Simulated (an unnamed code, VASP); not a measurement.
Two plane-wave programs on Au

Contents of INCAR:

```
SYSTEM = Au
PREC     = Accurate       ! precision mode
ENCUT    = 520            ! plane-wave cutoff, eV
EDIFF    = 1E-7           ! SCF threshold, eV
ISMEAR   = 0              ! smearing method
SIGMA    = 0.15           ! smearing width, eV
LREAL    = .False.        ! projectors in reciprocal space
LASPH    = .True.         ! aspherical terms in the spheres
NELM     = 60             ! most SCF steps
ALGO     = Fast           ! electronic algorithm
ISIF     = 2              ! what is computed and relaxed
LWAVE    = .False.        ! write WAVECAR
LCHARG   = .False.        ! write CHGCAR
GGA      = PS             ! functional
NBANDS   = 18             ! bands
```

KPOINTS

```
regular mesh
0
Gamma
  24 24 12
  0 0 0
```

File POSCAR:

```
Au
1.0
    1.3747646553     -2.4540780214      0.0000000000
    1.3747646553      2.4540780214      0.0000000000
    0.0000000000      0.0000000000      4.8006775662
Au
2
Direct
    0.6638639510      0.3361360490      0.2500000000
    0.3361360490      0.6638639510      0.7500000000
```

Input for the unnamed code:

```yaml
crystal:
  lattice:
    - [1.3747646553, -2.4540780214, 0.0]
    - [1.3747646553, 2.4540780214, 0.0]
    - [0.0, 0.0, 4.8006775662]
  atoms:
    - { symbol: Au, position: [0.663863951, 0.336136049, 0.25] }
    - { symbol: Au, position: [0.336136049, 0.663863951, 0.75] }
basis:
  ecutwfc: 420
kpoints:
  mp_grid: { grid: [24, 24, 12] }
hamiltonian:
  xc: pbesol
scf:
  occupations: { method: gaussian, width: 0.15 }
output:
  forces: true
  stress: true
  eigenvalues: true
```

Change from the starting cell: strain -0.0250 x Voigt [1, 1, 0, 0, 0, 0], atoms carried along.

Alike in both runs: task single point; functional PBEsol; k mesh 24 × 24 × 12; occupations gaussian, width 0.15 eV; no spin polarisation.

|  | VASP | unnamed code |
| --- | --- | --- |
| version | VASP 6.6.1 | unnamed code |
| potentials or method | VASP PAW PBE potentials, release 64 (Au) | scalar-relativistic, plane waves, PAW |
| plane-wave cutoff (eV) | 520 | 420 |
| valence electrons in the cell | 22 | 38 |

```csv
,VASP,unnamed code,unnamed code less VASP
gap on the k mesh at the Fermi level (eV),none,none,-
pressure (GPa),10.2,10.5,+0.34
"traceless stress, the component that is largest in VASP (GPa)",3.18,3.20,+0.027
rms of the force components (eV/Å),0.004,0.004,+0.0001
```

VASP's potentials were made for PBE, not for PBEsol. Atom by atom the forces differ by 0.000 eV/Å (rms over components). A gap of «none» marks a metal or a gap that the smearing closes. VASP's potentials hold 22 valence electrons a cell and the unnamed code's 38, so a difference there can come from the potentials and not from the codes.

Spin-orbit coupling is off throughout.

Cost of the runs:

|  | unnamed code | VASP |
| --- | --- | --- |
| wall time | 17 s | not given |
| run on | 1 thread | 1 core |
| processor | Intel Xeon 6975P-C (Granite Rapids) | Intel Xeon 6975P-C (Granite Rapids) |
| launch command | `dft run input.yaml --threads 1 --pin off --max-ram 2560MiB --backend cpu --events-out ev --progress --plain --runs-dir out` | `mpirun -np 1 vasp_std > vasp.out` |

Each run was timed once on a host shared with other jobs, which can slow it. A time includes anything else that the run computed. The unnamed code was a development build. These times show the scale of the cost.
